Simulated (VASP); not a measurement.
# LiF (Fm-3m) in VASP: single point with HSE06

Aim: the single point of LiF with HSE06.

Everything below comes from runs of VASP 6.6.1. Logs are shortened: lines on timing, memory, paths and dates and some standing lists are left out, and cuts for length are marked.

## Step 1: The cell of the first run

Symmetry: Fm-3m, No. 225, cubic system. Conventional cell: a = 4.069 Å, b = 4.069 Å, c = 4.069 Å, α = 90.00°, β = 90.00°, γ = 90.00°. Within 2.7 Å of Li (site symmetry m-3m) lie 6 F at 2.03 Å. Within 2.7 Å of F (site symmetry m-3m) lie 6 Li at 2.03 Å.

## Step 2: Single point, HSE06

File POSCAR:

```
LiF
1.0
    0.0000000000      2.0343030395      2.0343030395
    2.0343030395      0.0000000000      2.0343030395
    2.0343030395      2.0343030395      0.0000000000
Li F
1 1
Direct
    0.5000000000      0.5000000000      0.5000000000
    0.0000000000      0.0000000000      0.0000000000
```

File INCAR.step1:

```
PREC = Accurate
ENCUT = 520
EDIFF = 1E-5
ISMEAR = 0
SIGMA = 0.02
LREAL = False
LASPH = True
NELM = 60
ALGO = Normal
ISIF = 2
LWAVE = True
LCHARG = False
NBANDS = 12
GGA = PE
```

File INCAR.step2:

```
PREC = Accurate
ENCUT = 520
EDIFF = 1E-6
ISMEAR = 0
SIGMA = 0.02
LREAL = False
LASPH = True
NELM = 60
ALGO = Normal
ISIF = 2
LWAVE = False
LCHARG = False
GGA = PE
LHFCALC = True
HFSCREEN = 0.2079
PRECFOCK = Normal
NBANDS = 12
ISTART = 1
```

File KPOINTS:

```
Automatic mesh
0
Gamma
  8 8 8
```

Potentials or basis: VASP PAW PBE potentials, release 64 (Li_sv, F).

Command:

```sh
> cat potpaw_PBE.64/Li_sv/POTCAR potpaw_PBE.64/F/POTCAR > POTCAR
> cp INCAR.step1 INCAR
> mpirun -np 1 vasp_std > vasp.out
> cp INCAR.step2 INCAR
> mpirun -np 1 vasp_std > vasp.out
```

OUTCAR:

```text
PREC = Accurate
   ENCUT = 520
   EDIFF = 1E-6
   ISMEAR = 0
   LREAL = False
   LASPH = True
   NELM = 60
   ISIF = 2
   GGA = PE
   LHFCALC = True
   HFSCREEN = 0.2079
   PRECFOCK = Normal
   ISTART = 1

 ion  position               nearest neighbor table
   1  0.500  0.500  0.500-   2 2.03   2 2.03   2 2.03   2 2.03   2 2.03   2 2.03
   2  0.000  0.000  0.000-   1 2.03   1 2.03   1 2.03   1 2.03   1 2.03   1 2.03

  LATTYP: Found a face centered cubic cell.
 ALAT       =     4.0686060790

  Lattice vectors:

 A1 = (   0.0000000000,   2.0343030395,   2.0343030395)
 A2 = (   2.0343030395,   0.0000000000,   2.0343030395)
 A3 = (   2.0343030395,   2.0343030395,   0.0000000000)

Analysis of symmetry for initial positions (statically):
=====================================================================
 Subroutine PRICEL returns:
 Original cell was already a primitive cell.

 Routine SETGRP: Setting up the symmetry group for a
 face centered cubic supercell.

 Subroutine GETGRP returns: Found 48 space group operations
 (whereof 48 operations were pure point group operations)
 out of a pool of 48 trial point group operations.

The static configuration has the point symmetry O_h .

Analysis of symmetry for dynamics (positions and initial velocities):
=====================================================================
 Subroutine PRICEL returns:
 Original cell was already a primitive cell.

 Routine SETGRP: Setting up the symmetry group for a
 face centered cubic supercell.

 Subroutine GETGRP returns: Found 48 space group operations
 (whereof 48 operations were pure point group operations)
 out of a pool of 48 trial point group operations.

The dynamic configuration has the point symmetry O_h .

 Subroutine INISYM returns: Found 48 space group operations
 (whereof 48 operations are pure point group operations),
 and found     1 'primitive' translations

----------------------------------------------------------------------------------------

                                     Primitive cell

  volume of cell :      16.8375

  direct lattice vectors                    reciprocal lattice vectors
     0.000000000  2.034303040  2.034303040    -0.245784424  0.245784424  0.245784424
     2.034303040  0.000000000  2.034303040     0.245784424 -0.245784424  0.245784424
     2.034303040  2.034303040  0.000000000     0.245784424  0.245784424 -0.245784424

  length of vectors
     2.876938948  2.876938948  2.876938948     0.425711109  0.425711109  0.425711109

  position of ions in fractional coordinates (direct lattice)
     0.500000000  0.500000000  0.500000000
     0.000000000  0.000000000  0.000000000

  ion indices of the primitive-cell ions
   primitive index   ion index
                 1           1
                 2           2

----------------------------------------------------------------------------------------

 KPOINTS: Automatic mesh

Automatic generation of k-mesh.
 Grid dimensions read from file:
 generate k-points for:    8    8    8

 Generating k-lattice:

  Cartesian coordinates                     Fractional coordinates (reciprocal lattice)
    -0.030723053  0.030723053  0.030723053     0.125000000  0.000000000  0.000000000
     0.030723053 -0.030723053  0.030723053     0.000000000  0.125000000  0.000000000
     0.030723053  0.030723053 -0.030723053     0.000000000  0.000000000  0.125000000

  Length of vectors
     0.053213889  0.053213889  0.053213889

  Shift w.r.t. Gamma in fractional coordinates (k-lattice)
     0.000000000  0.000000000  0.000000000

 Subroutine IBZKPT returns following result:
 ===========================================

 Found     29 irreducible k-points:

 Following reciprocal coordinates:
            Coordinates               Weight
  0.000000  0.000000  0.000000      1.000000
  0.125000  0.000000  0.000000      8.000000
  0.250000  0.000000  0.000000      8.000000
  0.375000  0.000000  0.000000      8.000000
  0.500000  0.000000  0.000000      4.000000
  0.125000  0.125000  0.000000      6.000000
[... 16 lines left out ...]
  0.500000  0.250000  0.125000     48.000000
 -0.375000  0.250000  0.125000     24.000000
 [... further k-points ...]
   k-points           NKPTS =     29   k-points in BZ     NKDIM =    512   number of bands    NBANDS=     12
   number of dos      NEDOS =    301   number of ions     NIONS =      2
   total plane-waves  NPLWV =  13824
   dimension x,y,z NGX =    24 NGY =   24 NGZ =   24
   dimension x,y,z NGXF=    48 NGYF=   48 NGZF=   48
   ions per type =               1   1
   NGX,Y,Z   is equivalent  to a cutoff of  13.87, 13.87, 13.87 a.u.
   NGXF,Y,Z  is equivalent  to a cutoff of  27.74, 27.74, 27.74 a.u.
 SYSTEM =  unknown system
   PREC   = accura    normal or accurate (medium, high low for compatibility)
   ISTART =      1    job   : 0-new  1-cont  2-samecut
   ICHARG =      0    charge: 1-file 2-atom 10-const
   ISPIN  =      1    spin polarized calculation?
   LNONCOLLINEAR =      F non collinear calculations
   LSORBIT =      F    spin-orbit coupling
   LASPH  =      T    aspherical Exc in radial PAW
   ENCUT  =  520.0 eV  38.22 Ry    6.18 a.u.   5.35  5.35  5.35*2*pi/ulx,y,z
   NELM   =     60;   NELMIN=  2; NELMDL=  0     # of ELM steps
   EDIFF  = 0.1E-05   stopping-criterion for ELM
   LREAL  =      F    real-space projection
   EDIFFG = 0.1E-04   stopping-criterion for IOM
   NSW    =      0    number of steps for IOM
   IBRION =     -1    ionic relax: 0-MD 1-quasi-New 2-CG
   NFREE  =      0    steps in history (QN), initial steepest desc. (CG)
   ISIF   =      2    stress and relaxation
   ISYM   =      3    0-nonsym 1-usesym 2-fastsym
   POTIM  = 0.5000    time-step for ionic-motion
   TEBEG  =    0.0;   TEEND  =   0.0 temperature during run
   PSTRESS=    0.0 pullay stress
   NELECT =      10.0000    total number of electrons
   NUPDOWN=      -1.0000    fix difference up-down
   EMIN   =  10.00;   EMAX   =-10.00  energy-range for DOS
   EFERMI =   0.00;   METHOD = LEGACY
   ISMEAR =     0;   SIGMA  =   0.02  broadening in eV -4-tet -1-fermi 0-gaus
   EFERMI_NEDOS =   21; number of points for ismear=-14 and -15
   IALGO  =     38    algorithm
   IMIX   =      1    mixing-type and parameters
     AMIX     =   0.40;   BMIX     =  1.00
     AMIX_MAG =   1.60;   BMIX_MAG =  1.00
  volume/ion in A,a.u.               =       8.42        56.81
  Fermi-wavevector in a.u.,A,eV,Ry     =   1.376097  2.600447 25.764593  1.893644
  Thomas-Fermi vector in A             =   2.501373
   LORBIT       =      0    0 simple, 1 ext, 2 COOP (PROOUT), +10 PAW based schemes
   GGA     = PE    functional components
   LHFCALC =     T    Hartree Fock is set to
   PRECFOCK=normal    Normal, Fast or Accurate (Low or Medium for compatibility)
   ENCUT4O =  -1.0   cutoff for four orbital integrals eV
   NKREDX  =     1    reduce k-point grid by
   NKREDY  =     1    reduce k-point grid by
   NKREDZ  =     1    reduce k-point grid by
   AEXX    =    0.2500 exact exchange contribution
   HFSCREEN=    0.2079 screening length (either q_TF or 0.3 A-1)
   HFSCREENC=   0.2079 screening length for correlation (either q_TF or 0.3 A-1)
   ENCUTFOCK=  -1.0 apply spherical cutoff to Coloumb kernel
   IVDW    =     0    specifies the selected vdW correction
   LEPSILON=     F    determine dielectric tensor
   LRPA    =     F    only Hartree local field effects (RPA)
 non-spin polarized calculation
 Gauss-broadening in eV      SIGMA  =   0.02
  energy-cutoff  :      520.00
  volume of cell :       16.84
 maximum number of plane-waves:       469
 NGX is ok and might be reduce to    24

 number of electron       9.9999992 magnetization

 Free energy of the ion-electron system (eV)
  ---------------------------------------------------
  ext. energy  EPLUGINS =         0.00000000
  ---------------------------------------------------
  free energy    TOTEN  =       -11.38223280 eV

  energy without entropy =      -11.38223280  energy(sigma->0) =      -11.38223280

 E-fermi :  -2.7674     XC(G=0):  -8.0510

 val. band max:       -2.9014470569   @ k =   0.0000   0.0000   0.0000
 cond. band min:       8.2020944575   @ k =   0.0000   0.0000   0.0000
 fundamental gap:     11.1035415144
 Fermi energy:        -2.7674066432

 k-point     1 :       0.0000    0.0000    0.0000
  band No.  band energies     occupation
      1     -45.9523      2.00000
      2     -24.3934      2.00000
      3      -2.9014      2.00000
      4      -2.9014      2.00000
      5      -2.9014      2.00000
      6       8.2021      0.00000
      7      23.2914      0.00000
      8      23.2914      0.00000
      9      23.2914      0.00000
     10      23.6095      0.00000
     11      23.6095      0.00000
     12      23.6095      0.00000

 k-point     2 :       0.1250    0.0000    0.0000
  band No.  band energies     occupation
      1     -45.9447      2.00000
      2     -24.3334      2.00000
      3      -3.3376      2.00000
      4      -2.9378      2.00000
      5      -2.9378      2.00000
      6       8.6577      0.00000
      7      19.8948      0.00000
      8      21.6609      0.00000
      9      21.6609      0.00000
     10      24.8584      0.00000
     11      24.9599      0.00000
     12      24.9599      0.00000

 k-point     3 :       0.2500    0.0000    0.0000
  band No.  band energies     occupation
      1     -45.9263      2.00000
      2     -24.1844      2.00000
      3      -4.2861      2.00000
      4      -3.0233      2.00000
      5      -3.0233      2.00000
      6       9.5296      0.00000
      7      17.2666      0.00000
      8      19.8848      0.00000
      9      19.8848      0.00000
     10      26.2356      0.00000
     11      26.8173      0.00000
     12      26.8173      0.00000
[... 286 lines left out ...]
 k-point    23 :       0.5000    0.2500    0.1250
  band No.  band energies     occupation
      1     -45.8985      2.00000
      2     -23.9098      2.00000
      3      -5.0392      2.00000
      4      -4.0074      2.00000
      5      -3.3220      2.00000
      6      11.5575      0.00000
      7      15.2984      0.00000
      8      18.4074      0.00000
      9      18.8620      0.00000
     10      24.9921      0.00000
     11      29.5963      0.00000
     12      32.2363      0.00000

 k-point    24 :      -0.3750    0.2500    0.1250
  band No.  band energies     occupation
      1     -45.8925      2.00000
      2     -23.8496      2.00000
      3      -5.2523      2.00000
      4      -4.1177      2.00000
      5      -3.3928      2.00000
      6      11.7901      0.00000
      7      15.0970      0.00000
      8      18.3182      0.00000
      9      18.4996      0.00000
     10      26.8636      0.00000
     11      27.9718      0.00000
     12      33.5119      0.00000

 [... further k-points ...]

------------------------ aborting loop because EDIFF is reached ----------------------------------------

  FORCE on cell =-STRESS in cart. coord.  units (eV):
  Direction    XX          YY          ZZ          XY          YZ          ZX
  --------------------------------------------------------------------------------------
  -------------------------------------------------------------------------------------
  Total       -0.3198152     -0.3198152     -0.3198152      0.0000000      0.0000000      0.0000000
  in kB      -30.4321576    -30.4321576    -30.4321576      0.0000000      0.0000000      0.0000000
  external PRESSURE =     -30.4321576 kB  Pullay stress =       0.0000000 kB

 VOLUME and BASIS-vectors are now :
 -----------------------------------------------------------------------------
  energy-cutoff  :      520.00
  volume of cell :       16.84
      direct lattice vectors                 reciprocal lattice vectors
     0.000000000  2.034303040  2.034303040    -0.245784424  0.245784424  0.245784424
     2.034303040  0.000000000  2.034303040     0.245784424 -0.245784424  0.245784424
     2.034303040  2.034303040  0.000000000     0.245784424  0.245784424 -0.245784424

 POSITION                                       TOTAL-FORCE (eV/Angst)
 -----------------------------------------------------------------------------------
      2.03430      2.03430      2.03430         0.000000     -0.000000     -0.000000
      0.00000      0.00000      0.00000         0.000000      0.000000      0.000000
 -----------------------------------------------------------------------------------
    total drift:                               -0.000000     -0.000000     -0.000000

  FREE ENERGIE OF THE ION-ELECTRON SYSTEM (eV)
  ---------------------------------------------------
  free  energy   TOTEN  =       -11.3822327993 eV

  energy  without entropy=      -11.3822327993  energy(sigma->0) =      -11.38223280
```

Wall time 56 min (1 thread of Intel Xeon 8259CL, shared host); peak memory 0.25 GiB.

Results:

```yaml
Free_energy: -11.3822 eV
Band_gap_on_the_k_mesh: 11.10 eV
```

Levels at points of the mesh, in eV from the valence-band top:
```
           k point  band 1  band 2  band 3  band 4  band 5  band 6  band 7  band 8  band 9  band 10
(0.00, 0.00, 0.00)  -43.05  -21.49    0.00    0.00    0.00   11.10   26.19   26.19   26.19    26.51
(0.50, 0.00, 0.00)  -43.00  -21.06   -2.56   -0.24   -0.24   12.93   19.01   21.13   21.13    32.49
(0.50, 0.50, 0.00)  -42.98  -20.81   -2.99   -1.01   -1.01   17.09   18.60   19.60   22.56    22.56
```

Caveat: the cutoff is under 1.25 times the usual one of these potentials, so pressure, stress and relaxed cells hold a basis-set (Pulay) error; the PAW data sets were made with another functional, which shifts forces and pressure a little.
